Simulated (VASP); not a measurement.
A run of VASP 6.6.1:

File INCAR:

```
SYSTEM = Ge4Sb2O
PREC = Accurate
ENCUT = 600
EDIFF = 1E-6
ISMEAR = 0
SIGMA = 0.1
LREAL = .False.
LASPH = .True.
NELM = 120
ALGO = Normal
ISIF = 2
LWAVE = .False.
LCHARG = .False.
GGA = PE
NBANDS = 45
GGA_COMPAT = .False.
```

File KPOINTS:

```
regular mesh
0
Gamma
  4 4 4
  0 0 0
```

Contents of POSCAR:

```
Ge4Sb2O
1.0
   -3.1308650600      3.1308650600      4.0726410900
    3.1308650600     -3.1308650600      4.0726410900
    3.1308650600      3.1308650600     -4.0726410900
Ge Sb O
4 2 1
Direct
    0.1998053300      0.1998053300      0.3996106700
    0.8001946700      0.8001946700      0.6003893300
    0.1998053300      0.8001946700      0.0000000000
    0.8001946700      0.1998053300      0.0000000000
    0.2500000000      0.7500000000      0.5000000000
    0.7500000000      0.2500000000      0.5000000000
    0.0000000000      0.0000000000      0.0000000000
```

Potentials or basis: VASP PAW PBE potentials, release 64 (Ge_d, Sb, O).

Launch:

```bash
$ cat potpaw_PBE.64/Ge_d/POTCAR potpaw_PBE.64/Sb/POTCAR potpaw_PBE.64/O/POTCAR > POTCAR
$ mpirun -np 1 vasp_std > vasp.out
```

Hardware: 1 thread of Intel(R) Xeon(R) 6975P-C (Granite Rapids), with other jobs on the host.

Q: Estimate the wall time of this run.

A: It took 70 s on 1 thread of Intel(R) Xeon(R) 6975P-C (Granite Rapids) (shared host), peak memory 0.37 GiB. Counts: scf iterations 16, k points 13.
